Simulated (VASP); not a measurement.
# Ga4BAs3 (I4/mmm) in VASP: single point with PBE

Aim: the single point of Ga4BAs3 with PBE.

Everything below comes from runs of VASP 6.6.1. Logs are shortened: lines on timing, memory, paths and dates and some standing lists are left out, and cuts for length are marked.

## 1. The cell of the first run

It takes space group I4/mmm (No. 139, tetragonal). The conventional cell has a = 9.419 Å, b = 9.419 Å, c = 5.070 Å, α = 90.00°, β = 90.00°, γ = 90.00°. Ga (site symmetry m2m) has 1 B at 2.16 Å and 1 As at 2.55 Å within 2.9 Å. B (site symmetry 4/mmm) has 4 Ga at 2.16 Å and 2 As at 2.53 Å within 2.9 Å. Within 3.3 Å of As (site symmetry mmm) lie 2 As at 2.53 Å and 2 Ga at 2.55 Å. As (site symmetry 4/mmm) has 2 B at 2.53 Å and 8 Ga at 3.33 Å within 3.4 Å.

The cell was generated, and may not be a known phase.

## 2. Single point, PBE

INCAR

```
  PREC = Accurate
  ENCUT = 500
  EDIFF = 1E-6
  ISMEAR = 0
  SIGMA = 0.2
  LREAL = False
  LASPH = True
  NELM = 120
  ALGO = Normal
  ISIF = 2
  LWAVE = False
  LCHARG = False
  GGA = PE
  NBANDS = 45
  GGA_COMPAT = False
```

KPOINTS

```
Automatic mesh
0
Gamma
  3 3 3
```

POSCAR

```
Ga4BAs3
1.0
   -4.7095806822      4.7095806822      2.5349739605
    4.7095806822     -4.7095806822      2.5349739605
    4.7095806822      4.7095806822     -2.5349739605
Ga B As
4 1 3
Direct
    0.0000000000      0.2294381549      0.2294381549
    0.0000000000      0.7705618451      0.7705618451
    0.2294381549      0.0000000000      0.2294381549
    0.7705618451      0.0000000000      0.7705618451
    0.0000000000      0.0000000000      0.0000000000
    0.5000000000      0.0000000000      0.5000000000
    0.0000000000      0.5000000000      0.5000000000
    0.5000000000      0.5000000000      0.0000000000
```

Potentials or basis: VASP PAW PBE potentials, release 64 (Ga_d, B, As).

Run with:

```
cat potpaw_PBE.64/Ga_d/POTCAR potpaw_PBE.64/B/POTCAR potpaw_PBE.64/As/POTCAR > POTCAR
mpirun -np 1 vasp_std > vasp.out
```

OUTCAR:

```text
PREC = Accurate
   ENCUT = 500
   EDIFF = 1E-6
   ISMEAR = 0
   LREAL = False
   LASPH = True
   NELM = 120
   ISIF = 2
   GGA = PE

 ion  position               nearest neighbor table
   1  0.000  0.229  0.229-   5 2.16   7 2.55
   2  0.000  0.771  0.771-   5 2.16   7 2.55
   3  0.229  0.000  0.229-   5 2.16   6 2.55
   4  0.771  0.000  0.771-   5 2.16   6 2.55
   5  0.000  0.000  0.000-   1 2.16   2 2.16   3 2.16   4 2.16   8 2.53   8 2.53
   6  0.500  0.000  0.500-   7 2.53   7 2.53   3 2.55   4 2.55
   7  0.000  0.500  0.500-   6 2.53   6 2.53   1 2.55   2 2.55
   8  0.500  0.500  0.000-   5 2.53   5 2.53

  LATTYP: Found a body centered tetragonal cell.
 ALAT       =     9.4191613644
 C/A-ratio  =     0.5382589516

  Lattice vectors:

 A1 = (  -4.7095806822,   4.7095806822,   2.5349739605)
 A2 = (   4.7095806822,  -4.7095806822,   2.5349739605)
 A3 = (   4.7095806822,   4.7095806822,  -2.5349739605)

Analysis of symmetry for initial positions (statically):
=====================================================================
 Subroutine PRICEL returns:
 Original cell was already a primitive cell.

 Routine SETGRP: Setting up the symmetry group for a
 body centered tetragonal supercell.

 Subroutine GETGRP returns: Found 16 space group operations
 (whereof 16 operations were pure point group operations)
 out of a pool of 16 trial point group operations.

The static configuration has the point symmetry D_4h.

Analysis of symmetry for dynamics (positions and initial velocities):
=====================================================================
 Subroutine PRICEL returns:
 Original cell was already a primitive cell.

 Routine SETGRP: Setting up the symmetry group for a
 body centered tetragonal supercell.

 Subroutine GETGRP returns: Found 16 space group operations
 (whereof 16 operations were pure point group operations)
 out of a pool of 16 trial point group operations.

The dynamic configuration has the point symmetry D_4h.

 Subroutine INISYM returns: Found 16 space group operations
 (whereof 16 operations are pure point group operations),
 and found     1 'primitive' translations

----------------------------------------------------------------------------------------

                                     Primitive cell

  volume of cell :     224.9044

  direct lattice vectors                    reciprocal lattice vectors
    -4.709580682  4.709580682  2.534973960     0.000000000  0.106166564  0.197240685
     4.709580682 -4.709580682  2.534973960     0.106166564  0.000000000  0.197240685
     4.709580682  4.709580682 -2.534973960     0.106166564  0.106166564  0.000000000

  length of vectors
     7.126457281  7.126457281  7.126457281     0.223998275  0.223998275  0.150142195

  position of ions in fractional coordinates (direct lattice)
     0.000000000  0.229438155  0.229438155
     0.000000000  0.770561845  0.770561845
     0.229438155  0.000000000  0.229438155
     0.770561845  0.000000000  0.770561845
     0.000000000  0.000000000  0.000000000
     0.500000000  0.000000000  0.500000000
     0.000000000  0.500000000  0.500000000
     0.500000000  0.500000000  0.000000000

  ion indices of the primitive-cell ions
   primitive index   ion index
                 1           1
                 2           2
                 3           3
                 4           4
                 5           5
                 6           6
                 7           7
                 8           8

----------------------------------------------------------------------------------------

 KPOINTS: Automatic mesh

Automatic generation of k-mesh.
 Grid dimensions read from file:
 generate k-points for:    3    3    3

 Generating k-lattice:

  Cartesian coordinates                     Fractional coordinates (reciprocal lattice)
     0.000000000  0.035388855  0.065746895     0.333333333  0.000000000  0.000000000
     0.035388855  0.000000000  0.065746895     0.000000000  0.333333333  0.000000000
     0.035388855  0.035388855  0.000000000     0.000000000  0.000000000  0.333333333

  Length of vectors
     0.074666092  0.074666092  0.050047398

  Shift w.r.t. Gamma in fractional coordinates (k-lattice)
     0.000000000  0.000000000  0.000000000

 Subroutine IBZKPT returns following result:
 ===========================================

 Found      6 irreducible k-points:

 Following reciprocal coordinates:
            Coordinates               Weight
  0.000000  0.000000  0.000000      1.000000
  0.333333  0.000000  0.000000      8.000000
  0.333333  0.333333  0.000000      8.000000
 -0.333333  0.333333  0.000000      4.000000
 -0.333333  0.333333  0.333333      4.000000
 -0.333333 -0.333333  0.333333      2.000000
   k-points           NKPTS =      6   k-points in BZ     NKDIM =      6   number of bands    NBANDS=     45
   number of dos      NEDOS =    301   number of ions     NIONS =      8
   total plane-waves  NPLWV = 157464
   dimension x,y,z NGX =    54 NGY =   54 NGZ =   54
   dimension x,y,z NGXF=   108 NGYF=  108 NGZF=  108
   ions per type =               4   1   3
   NGX,Y,Z   is equivalent  to a cutoff of  12.60, 12.60, 12.60 a.u.
   NGXF,Y,Z  is equivalent  to a cutoff of  25.19, 25.19, 25.19 a.u.
 SYSTEM =  unknown system
   PREC   = accura    normal or accurate (medium, high low for compatibility)
   ISTART =      0    job   : 0-new  1-cont  2-samecut
   ICHARG =      2    charge: 1-file 2-atom 10-const
   ISPIN  =      1    spin polarized calculation?
   LNONCOLLINEAR =      F non collinear calculations
   LSORBIT =      F    spin-orbit coupling
   LASPH  =      T    aspherical Exc in radial PAW
   ENCUT  =  500.0 eV  36.75 Ry    6.06 a.u.  12.99 12.99 12.99*2*pi/ulx,y,z
   NELM   =    120;   NELMIN=  2; NELMDL= -5     # of ELM steps
   EDIFF  = 0.1E-05   stopping-criterion for ELM
   LREAL  =      F    real-space projection
   EDIFFG = 0.1E-04   stopping-criterion for IOM
   NSW    =      0    number of steps for IOM
   IBRION =     -1    ionic relax: 0-MD 1-quasi-New 2-CG
   NFREE  =      0    steps in history (QN), initial steepest desc. (CG)
   ISIF   =      2    stress and relaxation
   ISYM   =      2    0-nonsym 1-usesym 2-fastsym
   POTIM  = 0.5000    time-step for ionic-motion
   TEBEG  =    0.0;   TEEND  =   0.0 temperature during run
   PSTRESS=    0.0 pullay stress
   NELECT =      70.0000    total number of electrons
   NUPDOWN=      -1.0000    fix difference up-down
   EMIN   =  10.00;   EMAX   =-10.00  energy-range for DOS
   EFERMI =   0.00;   METHOD = LEGACY
   ISMEAR =     0;   SIGMA  =   0.20  broadening in eV -4-tet -1-fermi 0-gaus
   EFERMI_NEDOS =   21; number of points for ismear=-14 and -15
   IALGO  =     38    algorithm
   IMIX   =      4    mixing-type and parameters
     AMIX     =   0.40;   BMIX     =  1.00
     AMIX_MAG =   1.60;   BMIX_MAG =  1.00
  volume/ion in A,a.u.               =      28.11       189.72
  Fermi-wavevector in a.u.,A,eV,Ry     =   1.109451  2.096559 16.747164  1.230882
  Thomas-Fermi vector in A             =   2.245991
   LORBIT       =      0    0 simple, 1 ext, 2 COOP (PROOUT), +10 PAW based schemes
   GGA     = PE    functional components
   LHFCALC =     F    Hartree Fock is set to
   AEXX    =    0.0000 exact exchange contribution
   IVDW    =     0    specifies the selected vdW correction
   LEPSILON=     F    determine dielectric tensor
   LRPA    =     F    only Hartree local field effects (RPA)
 non-spin polarized calculation
 Gauss-broadening in eV      SIGMA  =   0.20
  energy-cutoff  :      500.00
  volume of cell :      224.90
 maximum number of plane-waves:      5745
 NGX is ok and might be reduce to    54

 number of electron      69.9999988 magnetization

 Free energy of the ion-electron system (eV)
  ---------------------------------------------------
  ext. energy  EPLUGINS =         0.00000000
  ---------------------------------------------------
  free energy    TOTEN  =       -27.02082935 eV

  energy without entropy =      -26.90690743  energy(sigma->0) =      -26.96386839

 E-fermi :   1.8357     XC(G=0):  -8.3901

 val. band max:        1.8043852598   @ k =  -0.3333   0.3333   0.0000
 cond. band min:       1.9081563034   @ k =   0.3333   0.0000   0.0000
 fundamental gap:      0.1037710436
 Fermi energy:         1.8357019026

 k-point     1 :       0.0000    0.0000    0.0000
  band No.  band energies     occupation
      1     -13.0847      2.00000
      2     -12.9539      2.00000
      3     -12.9539      2.00000
      4     -12.9463      2.00000
      5     -12.9357      2.00000
      6     -12.9303      2.00000
[... 37 lines left out ...]
     44       6.0894      0.00000
     45       6.0894      0.00000

 k-point     2 :       0.3333    0.0000    0.0000
  band No.  band energies     occupation
      1     -13.0554      2.00000
      2     -12.9662      2.00000
      3     -12.9530      2.00000
      4     -12.9453      2.00000
      5     -12.9352      2.00000
      6     -12.9324      2.00000
[... 37 lines left out ...]
     44       5.9074      0.00000
     45       6.1642      0.00000

 k-point     3 :       0.3333    0.3333    0.0000
  band No.  band energies     occupation
      1     -13.0355      2.00000
      2     -12.9757      2.00000
      3     -12.9616      2.00000
      4     -12.9456      2.00000
      5     -12.9350      2.00000
      6     -12.9335      2.00000
[... 37 lines left out ...]
     44       5.8033      0.00000
     45       5.8426      0.00000

 k-point     4 :      -0.3333    0.3333    0.0000
  band No.  band energies     occupation
      1     -13.0526      2.00000
      2     -12.9762      2.00000
      3     -12.9591      2.00000
      4     -12.9470      2.00000
      5     -12.9353      2.00000
      6     -12.9325      2.00000
[... 37 lines left out ...]
     44       5.0896      0.00000
     45       5.8247      0.00000

 k-point     5 :      -0.3333    0.3333    0.3333
  band No.  band energies     occupation
      1     -13.0425      2.00000
      2     -12.9741      2.00000
      3     -12.9530      2.00000
      4     -12.9477      2.00000
      5     -12.9345      2.00000
      6     -12.9334      2.00000
[... 37 lines left out ...]
     44       5.7698      0.00000
     45       5.7943      0.00000

 k-point     6 :      -0.3333   -0.3333    0.3333
  band No.  band energies     occupation
      1     -13.0476      2.00000
      2     -12.9530      2.00000
      3     -12.9530      2.00000
      4     -12.9460      2.00000
      5     -12.9362      2.00000
      6     -12.9313      2.00000
[... 37 lines left out ...]
     44       6.0071      0.00000
     45       6.0869      0.00000

------------------------ aborting loop because EDIFF is reached ----------------------------------------

  FORCE on cell =-STRESS in cart. coord.  units (eV):
  Direction    XX          YY          ZZ          XY          YZ          ZX
  --------------------------------------------------------------------------------------
  -------------------------------------------------------------------------------------
  Total       -0.3876232     -0.3876232     -0.2410194      0.0000000     -0.0000000      0.0000000
  in kB       -2.7613558     -2.7613558     -1.7169776      0.0000000     -0.0000000      0.0000000
  external PRESSURE =      -2.4132297 kB  Pullay stress =       0.0000000 kB

 VOLUME and BASIS-vectors are now :
 -----------------------------------------------------------------------------
  energy-cutoff  :      500.00
  volume of cell :      224.90
      direct lattice vectors                 reciprocal lattice vectors
    -4.709580682  4.709580682  2.534973960     0.000000000  0.106166564  0.197240685
     4.709580682 -4.709580682  2.534973960     0.106166564  0.000000000  0.197240685
     4.709580682  4.709580682 -2.534973960     0.106166564  0.106166564  0.000000000

 POSITION                                       TOTAL-FORCE (eV/Angst)
 -----------------------------------------------------------------------------------
      2.16112      0.00000      0.00000        -0.031973      0.000000     -0.000000
      7.25805      0.00000      0.00000         0.031973      0.000000      0.000000
      0.00000      2.16112      0.00000         0.000000     -0.031973     -0.000000
      0.00000      7.25805      0.00000         0.000000      0.031973      0.000000
      0.00000      0.00000      0.00000         0.000000      0.000000     -0.000000
      0.00000      4.70958      0.00000         0.000000     -0.000000     -0.000000
      4.70958      0.00000      0.00000         0.000000      0.000000      0.000000
      0.00000      0.00000      2.53497         0.000000      0.000000      0.000000
 -----------------------------------------------------------------------------------
    total drift:                               -0.000000     -0.000000      0.000000

  FREE ENERGIE OF THE ION-ELECTRON SYSTEM (eV)
  ---------------------------------------------------
  free  energy   TOTEN  =       -27.0208293453 eV

  energy  without entropy=      -26.9069074269  energy(sigma->0) =      -26.96386839
```

Wall time 3.9 min (1 thread of Intel Xeon 8481C, shared host); peak memory 0.41 GiB.

What came out:

- Free energy: -27.0208 eV
- Pressure: -0.2 GPa
- Largest force: 0.032 eV/Å
- Band gap on the k mesh: zero (bands 35 and 36 overlap by 0.71 eV)

Forces on the atoms (eV/Å):
```
Ga  -0.032  0.000  0.000
Ga   0.032  0.000  0.000
Ga   0.000 -0.032  0.000
Ga   0.000  0.032  0.000
B    0.000  0.000  0.000
As   0.000  0.000  0.000
As   0.000  0.000  0.000
As   0.000  0.000  0.000
```

Stress tensor (GPa, compression positive):
```
-0.28  0.00  0.00
 0.00 -0.28  0.00
 0.00  0.00 -0.17
```

Caveat: the k points lie up to 0.47 Å⁻¹ apart, too coarse for converged energies and pressures of a metal; semilocal functionals underestimate gaps, and a narrow one can read as zero.

The gap in the log of VASP goes by the Fermi energy; the results here count the filled bands.